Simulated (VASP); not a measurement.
# Si3Ge (P-4m2) in VASP: a series of runs

Si3Ge is run at these levels: PBE; tasks: single point.

All numbers are computed with VASP 6.6.1; they aren't measurements. Logs are shortened: lines on timing, memory, paths and dates and some standing lists are left out, and cuts for length are marked.

## 1. The cell of the first run

It takes space group P-4m2 (No. 115, tetragonal). Conventional cell: a = 3.888 Å, b = 3.888 Å, c = 5.484 Å, α = 90.00°, β = 90.00°, γ = 90.00°. Si (site symmetry 2mm) has 2 Si at 2.36 Å and 2 Ge at 2.39 Å within 3.1 Å. Within 3.1 Å of Si (site symmetry -4m2) lie 4 Si at 2.36 Å. Within 3.2 Å of Ge (site symmetry -4m2) lie 4 Si at 2.39 Å.

## 2. Single point, PBE, non-collinear spin, zero start, spin-orbit coupling

File INCAR:

```
SYSTEM = Si3Ge
  PREC = Accurate
  ENCUT = 520
  EDIFF = 1E-6
  ISMEAR = -1
  SIGMA = 0.02
  LREAL = .False.
  LASPH = .True.
  NELM = 150
  ALGO = Normal
  ISIF = 2
  LWAVE = .False.
  LCHARG = .False.
  LNONCOLLINEAR = .True.
  MAGMOM = 0 0 0 0 0 0 0 0 0 0 0 0
  LORBIT = 11
  LSORBIT = .True.
  GGA_COMPAT = .False.
  LORBMOM = .True.
  GGA = PE
  NBANDS = 40
```

File KPOINTS:

```
regular mesh
0
Gamma
  6 6 6
  0 0 0
```

File POSCAR:

```
Si3Ge
1.0
    3.8880966146      0.0000000000      0.0000000000
    0.0000000000      3.8880966146      0.0000000000
    0.0000000000      0.0000000000      5.4836776114
Si Ge
3 1
Direct
    0.5000000000      0.0000000000      0.7548774919
    0.5000000000      0.5000000000      0.0000000000
    0.0000000000      0.5000000000      0.2451225081
    0.0000000000      0.0000000000      0.5000000000
```

Potentials or basis: VASP PAW PBE potentials, release 64 (Si, Ge_d).

Started as:

```sh
> cat potpaw_PBE.64/Si/POTCAR potpaw_PBE.64/Ge_d/POTCAR > POTCAR
> mpirun -np 1 vasp_ncl > vasp.out
```

OUTCAR:

```text
SYSTEM = Si3Ge
   PREC = Accurate
   ENCUT = 520
   EDIFF = 1E-6
   ISMEAR = -1
   LREAL = .False.
   LASPH = .True.
   NELM = 150
   ISIF = 2
   LNONCOLLINEAR = .True.
   LORBIT = 11
   LSORBIT = .True.
   GGA = PE

 ion  position               nearest neighbor table
   1  0.500  0.000  0.755-   2 2.36   2 2.36   4 2.39   4 2.39
   2  0.500  0.500  0.000-   1 2.36   3 2.36   1 2.36   3 2.36
   3  0.000  0.500  0.245-   2 2.36   2 2.36   4 2.39   4 2.39
   4  0.000  0.000  0.500-   1 2.39   3 2.39   3 2.39   1 2.39

  LATTYP: Found a simple tetragonal cell.
 ALAT       =     3.8880966146
 C/A-ratio  =     1.4103758612

  Lattice vectors:

 A1 = (   3.8880966146,   0.0000000000,   0.0000000000)
 A2 = (   0.0000000000,   3.8880966146,   0.0000000000)
 A3 = (   0.0000000000,   0.0000000000,   5.4836776114)

Analysis of symmetry for initial positions (statically):
=====================================================================
 Subroutine PRICEL returns:
 Original cell was already a primitive cell.

 Routine SETGRP: Setting up the symmetry group for a
 simple tetragonal supercell.

 Subroutine GETGRP returns: Found  8 space group operations
 (whereof  8 operations were pure point group operations)
 out of a pool of 16 trial point group operations.

The static configuration has the point symmetry D_2d.

Analysis of symmetry for dynamics (positions and initial velocities):
=====================================================================
 Subroutine PRICEL returns:
 Original cell was already a primitive cell.

 Routine SETGRP: Setting up the symmetry group for a
 simple tetragonal supercell.

 Subroutine GETGRP returns: Found  8 space group operations
 (whereof  8 operations were pure point group operations)
 out of a pool of 16 trial point group operations.

The dynamic configuration has the point symmetry D_2d.

Analysis of structural, dynamic, and magnetic symmetry:
=====================================================================
 Subroutine PRICEL returns:
 Original cell was already a primitive cell.

 Routine SETGRP: Setting up the symmetry group for a
 simple tetragonal supercell.

 Subroutine GETGRP returns: Found  8 space group operations
 (whereof  8 operations were pure point group operations)
 out of a pool of 16 trial point group operations.

The overall configuration has the point symmetry D_2d.

 Subroutine INISYM returns: Found  8 space group operations
[... 1172 lines left out ...]
 -----------------------------------------------------------------------------------
    total drift:                                0.000000      0.000000      0.000000

  FREE ENERGIE OF THE ION-ELECTRON SYSTEM (eV)
  ---------------------------------------------------
  free  energy   TOTEN  =       -20.7178940356 eV

  energy  without entropy=      -20.7178932710  energy(sigma->0) =      -20.71789365

 orbital moment (x)

 # of ion     p       d       tot
 ----------------------------------------
  1         0.000   0.000   0.000
  2         0.000   0.000   0.000
  3         0.000   0.000   0.000
  4         0.000   0.000   0.000
 ----------------------------------------
            0.000   0.000   0.000

 orbital moment (y)

 # of ion     p       d       tot
 ----------------------------------------
  1         0.000   0.000   0.000
  2         0.000   0.000   0.000
  3        -0.000   0.000  -0.000
  4        -0.000   0.000  -0.000
 ----------------------------------------
            0.000   0.000   0.000

 orbital moment (z)

 # of ion     p       d       tot
 ----------------------------------------
  1         0.000   0.000   0.000
  2         0.000   0.000   0.000
  3         0.000   0.000   0.000
  4         0.000  -0.000  -0.000
 ----------------------------------------
            0.000  -0.000  -0.000

 Spin-Orbit-Coupling matrix elements

 Ion:    1  E_soc:     -0.0003497
 l=   1
     0.0000000    -0.0000560    -0.0000591
    -0.0000560     0.0000000    -0.0000597
    -0.0000591    -0.0000597     0.0000000
 l=   2
     0.0000000     0.0000000     0.0000000     0.0000000     0.0000000
     0.0000000     0.0000000     0.0000000     0.0000000     0.0000000
     0.0000000     0.0000000     0.0000000     0.0000000     0.0000000
     0.0000000     0.0000000     0.0000000     0.0000000     0.0000000
     0.0000000     0.0000000     0.0000000     0.0000000     0.0000000
 l=   3
     0.0000000     0.0000000     0.0000000     0.0000000     0.0000000     0.0000000     0.0000000
     0.0000000     0.0000000     0.0000000     0.0000000     0.0000000     0.0000000     0.0000000
     0.0000000     0.0000000     0.0000000     0.0000000     0.0000000     0.0000000     0.0000000
     0.0000000     0.0000000     0.0000000     0.0000000     0.0000000     0.0000000     0.0000000
[... 49 lines left out ...]
 l=   2
     0.0000000    -0.0001923     0.0000000    -0.0001923    -0.0007696
    -0.0001923     0.0000000    -0.0005773    -0.0001970    -0.0001972
     0.0000000    -0.0005773     0.0000000    -0.0005773     0.0000000
    -0.0001923    -0.0001970    -0.0005773     0.0000000    -0.0001972
    -0.0007696    -0.0001972     0.0000000    -0.0001972     0.0000000
 l=   3
     0.0000000     0.0000000     0.0000000     0.0000000     0.0000000     0.0000000     0.0000000
     0.0000000     0.0000000     0.0000000     0.0000000     0.0000000     0.0000000     0.0000000
     0.0000000     0.0000000     0.0000000     0.0000000     0.0000000     0.0000000     0.0000000
     0.0000000     0.0000000     0.0000000     0.0000000     0.0000000     0.0000000     0.0000000
     0.0000000     0.0000000     0.0000000     0.0000000     0.0000000     0.0000000     0.0000000
     0.0000000     0.0000000     0.0000000     0.0000000     0.0000000     0.0000000     0.0000000
     0.0000000     0.0000000     0.0000000     0.0000000     0.0000000     0.0000000     0.0000000

 total charge

# of ion       s       p       d       tot
------------------------------------------
    1        0.755   0.917   0.000   1.672
    2        0.750   0.933   0.000   1.683
    3        0.755   0.917   0.000   1.672
    4        1.109   1.355  10.029  12.493
--------------------------------------------------
tot          3.369   4.121  10.029  17.520

 magnetization (x)

# of ion       s       p       d       tot
------------------------------------------
    1        0.000   0.000   0.000   0.000
    2        0.000   0.000   0.000   0.000
    3        0.000   0.000   0.000   0.000
    4        0.000   0.000   0.000   0.000
--------------------------------------------------
tot          0.000   0.000   0.000   0.000

 magnetization (y)

# of ion       s       p       d       tot
------------------------------------------
    1        0.000   0.000   0.000   0.000
    2        0.000  -0.000   0.000  -0.000
    3        0.000   0.000   0.000   0.000
    4        0.000  -0.000  -0.000  -0.000
--------------------------------------------------
tot          0.000  -0.000  -0.000   0.000

 magnetization (z)

# of ion       s       p       d       tot
------------------------------------------
    1        0.000   0.000   0.000   0.000
    2       -0.000  -0.000   0.000  -0.000
    3        0.000  -0.000   0.000  -0.000
    4       -0.000  -0.000   0.000  -0.000
--------------------------------------------------
tot         -0.000  -0.000   0.000  -0.000
```

OSZICAR:

```text
N       E                     dE             d eps       ncg     rms          rms(c)
DAV:   1     0.202614638423E+03    0.20261E+03   -0.11233E+04  5432   0.211E+03
DAV:   2     0.145599802915E+02   -0.18805E+03   -0.17542E+03  4248   0.672E+02
DAV:   3    -0.190680978036E+02   -0.33628E+02   -0.32926E+02  4848   0.141E+02
DAV:   4    -0.209751111505E+02   -0.19070E+01   -0.19015E+01  5200   0.398E+01
DAV:   5    -0.210229077684E+02   -0.47797E-01   -0.47783E-01  5104   0.668E+00    0.631E+00
DAV:   6    -0.208121705892E+02    0.21074E+00   -0.10876E-01  5120   0.219E+00    0.380E+00
DAV:   7    -0.207146584589E+02    0.97512E-01   -0.19831E-01  4808   0.257E+00    0.325E-01
DAV:   8    -0.207164755941E+02   -0.18171E-02   -0.15173E-02  5200   0.116E+00    0.245E-01
DAV:   9    -0.207173923868E+02   -0.91679E-03   -0.18518E-03  5176   0.307E-01    0.114E-01
DAV:  10    -0.207177242445E+02   -0.33186E-03   -0.31506E-04  5392   0.198E-01    0.524E-02
DAV:  11    -0.207178899923E+02   -0.16575E-03   -0.22968E-04  4872   0.101E-01    0.148E-02
DAV:  12    -0.207178925150E+02   -0.25227E-05   -0.16976E-05  4800   0.242E-02    0.109E-02
DAV:  13    -0.207178940574E+02   -0.15424E-05   -0.30128E-06  4448   0.112E-02    0.205E-03
DAV:  14    -0.207178940356E+02    0.21814E-07   -0.22599E-07  3328   0.506E-03
   1 F= -.20717894E+02 E0= -.20717894E+02  d E =-.764572E-06  mag=    -0.0000    -0.0000     0.0000
```

stdout:

```text
POSCAR found type information on POSCAR SiGe
 POSCAR found :  2 types and       4 ions
 scaLAPACK will be used
 LDA part: xc-table for (Slater+PW92), standard interpolation
 POSCAR, INCAR and KPOINTS ok, starting setup
 FFT: planning ... GRIDC
 FFT: planning ... GRID_SOFT
 FFT: planning ... GRID
 WAVECAR not read
 entering main loop
```

Wall time 3 min (1 thread of Intel Xeon 6975P-C (Granite Rapids), shared host); peak memory 0.48 GiB.

Results:

```
Free energy                                           : -20.7179 eV
Pressure                                              : 1.7 GPa
Largest force                                         : 0.087 eV/Å
Net moment                                            : 0.00 μB per cell
Valence electrons inside the program's atomic spheres : Si 1.67, 1.68; Ge 12.49
```

Forces on the atoms (eV/Å):
```
Si   0.000  0.000  0.087
Si   0.000  0.000  0.000
Si   0.000  0.000 -0.087
Ge   0.000  0.000  0.000
```

Moments on the atoms (μB; x, y, z):
```
Si  0.00 0.00 0.00
Si  0.00 0.00 0.00
Si  0.00 0.00 0.00
Ge  0.00 0.00 0.00
```

## 3. Single point, PBE

File INCAR:

```
ALGO = Normal
EDIFF = 1E-6
ENCUT = 520
GGA = PE
ISIF = 2
ISMEAR = 0
LASPH = T
LCHARG = F
LREAL = F
LWAVE = F
NBANDS = 21
NELM = 100
PREC = Accurate
SIGMA = 0.01
```

File KPOINTS:

```
k-points
0
Gamma
  4 4 4
```

POSCAR is that of step 2.

Potentials or basis: VASP PAW PBE potentials, release 64 (Si, Ge_d).

Started as:

```sh
> cat potpaw_PBE.64/Si/POTCAR potpaw_PBE.64/Ge_d/POTCAR > POTCAR
> mpirun -np 1 vasp_std > vasp.out
```

Run time: 15 s. Hardware: 1 thread of AMD EPYC 9R45 (Zen 5), shared host; peak memory 0.16 GiB.

The run converged. Its results:

```
Free energy            : -20.5879 eV
Pressure               : 1.8 GPa
Largest force          : 0.097 eV/Å
Band gap on the k mesh : 0.38 eV, indirect (least direct gap 0.63 eV)
```

Forces in eV/Å, atoms in the order of the input:
```
Si   0.000  0.000  0.097
Si   0.000  0.000  0.000
Si   0.000  0.000 -0.097
Ge   0.000  0.000  0.000
```

Stress tensor (GPa, compression positive):
```
2.24 0.00 0.00
0.00 2.24 0.00
0.00 0.00 1.04
```

Levels at points of the mesh, in eV from the valence-band top:
| k point | band 9 | band 10 | band 11 | band 12 | band 13 | band 14 | band 15 | band 16 | band 17 | band 18 |
| --- | --- | --- | --- | --- | --- | --- | --- | --- | --- | --- |
| (0.00, 0.00, 0.00) | -2.93 | -2.93 | -0.03 | 0.00 | 0.00 | 0.63 | 0.80 | 2.48 | 2.54 | 2.54 |
| (0.50, 0.00, 0.00) | -5.52 | -3.80 | -3.74 | -1.52 | -1.26 | 2.16 | 2.53 | 4.63 | 4.82 | 5.03 |
| (0.50, 0.50, 0.00) | -7.88 | -2.96 | -2.90 | -2.90 | -2.85 | 0.38 | 0.82 | 0.82 | 0.96 | 9.68 |
| (0.00, 0.00, 0.50) | -3.55 | -2.06 | -2.06 | -1.82 | -1.82 | 0.91 | 1.23 | 3.09 | 3.19 | 5.59 |
| (0.50, 0.00, 0.50) | -6.96 | -1.43 | -1.27 | -1.22 | -1.11 | 0.97 | 1.41 | 3.22 | 3.34 | 3.48 |
| (0.50, 0.50, 0.50) | -7.71 | -3.88 | -3.88 | -3.88 | -3.80 | 4.21 | 4.38 | 4.38 | 4.53 | 4.69 |

A k mesh can miss the band edges.
